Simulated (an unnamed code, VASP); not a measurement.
## Two plane-wave programs on ZnO

```
CELL_PARAMETERS angstrom
3.21393 0.00000 0.00000
-1.60696 2.78334 0.00000
0.00000 0.00000 5.29242
ATOMIC_POSITIONS crystal
Zn 0.33333 0.66667 0.00401
Zn 0.66667 0.33333 0.50401
O 0.33333 0.66667 0.37799
O 0.66667 0.33333 0.87799
```

Change from the starting cell: strained cell.

Alike in both runs: functional PBEsol; k mesh 9 × 9 × 4; occupations gaussian, width 0.02 eV; no spin polarisation.

The unnamed code relaxed the structure, and its values are those at the end. VASP's run is a single point on that final structure, the one shown.

|  | VASP | unnamed code |
| --- | --- | --- |
| version | VASP 6.6.1 | unnamed code |
| potentials or method | VASP PAW PBE potentials, release 64 (Zn, O) | scalar-relativistic, plane waves, PAW |
| plane-wave cutoff (eV) | 600 | 420 |
| valence electrons in the cell | 36 | 36 |

The unnamed code gave:

```
gap on the k mesh at the Fermi level (eV) : 0.67
least direct gap on the mesh (eV)         : 0.67
pressure (GPa)                            : -0.7
```

Question: Which values does VASP return?

Answer: gap on the k mesh at the Fermi level (eV): 0.65; least direct gap on the mesh (eV): 0.65; pressure (GPa): -0.2.

VASP's potentials were made for PBE, not for PBEsol. The unnamed code's warnings: stress scf threshold loose.

Cost of the runs:

|  | unnamed code | VASP |
| --- | --- | --- |
| wall time | 1.5 s | not given |
| run on | 8 threads | 1 core |
| processor | Intel Xeon Platinum 8488C (Sapphire Rapids) | Intel Xeon 8259CL |
| launch command | `dft run input.yaml --threads 8 --pin off --max-ram 22528MiB --backend cpu --events-out ev --progress --plain --runs-dir out` | `mpirun -np 1 vasp_std > vasp.out` |

Each run was timed once on a host shared with other jobs, which can slow it. The unnamed code's time covers its whole relaxation, of 3 steps. The unnamed code was a development build. These times show the scale of the cost.
